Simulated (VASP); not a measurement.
# Pt: relaxation of cell and atoms with r2SCAN

Pt:

```
Pt
1.0
     0.00000    1.96998    1.96998
     1.96998    0.00000    1.96998
     1.96998    1.96998    0.00000
Pt
1
Direct
  0.00000 0.00000 0.00000
```

```yaml
Program: VASP 6.6.1
Task: relaxation of cell and atoms
Functional: r2SCAN
Potentials_or_basis: VASP PAW PBE potentials, release 64 (Pt)
Cutoff: 600 eV
k_mesh: 18 × 18 × 18
Occupations: fermi-dirac, width 0.15 eV
Spin: no spin polarisation
Dipole_correction: no
Further_INCAR_settings: ALGO = Normal; EDIFF = 1e-06; IBRION = 2; EDIFFG = -0.001; NSW = 80; ISIF = 3
```

The relaxed volume is 15.38 Å³/atom. The relaxed cell is a = 2.791 Å, b = 2.791 Å, c = 2.791 Å, α = 60.00°, β = 60.00°, γ = 60.00°, the space group after relaxing (to 0.1 Å) is Fm-3m (No. 225) and the energy gained by relaxing is 0.4 meV/atom. The ionic steps are 3, the pressure after relaxing is 0.0 GPa and the band gap on the k mesh is zero (bands 5 and 6 overlap by 2.30 eV).

Step by step:
```csv
step,energy change (eV),largest force (eV/Å),pressure (GPa),volume (Å³)
1,0.0000,0.0000,1.56,15.29
2,0.0028,0.0000,-4.07,15.62
3,-0.0004,0.0000,0.01,15.38
```

Final structure:
```
Pt
1.0
     0.00000    1.97367    1.97367
     1.97367    0.00000    1.97367
     1.97367    1.97367    0.00000
Pt
1
Direct
  0.00000 0.00000 0.00000
```

Levels at points of the mesh, in eV from the Fermi level:
```
           k point  band 2  band 3  band 4  band 5  band 6  band 7  band 8  band 9
(0.00, 0.00, 0.00)   -3.81   -3.81   -3.81   -1.72   -1.72   15.52   20.57   20.57
(0.50, 0.00, 0.00)   -3.91   -3.91   -0.24    0.00    0.00    5.99   15.16   19.80
(0.50, 0.50, 0.00)   -6.67   -0.08    0.48    0.48    1.97    9.11   11.94   11.94
```

Run time: 120 s on 1 thread of Intel(R) Xeon(R) Platinum 8488C (Sapphire Rapids), on a shared host, peak memory 0.18 GiB.

Caveat: the PAW data sets were made with another functional, which shifts forces and pressure a little; spin-orbit coupling is left out, which moves the levels of the heavy elements.
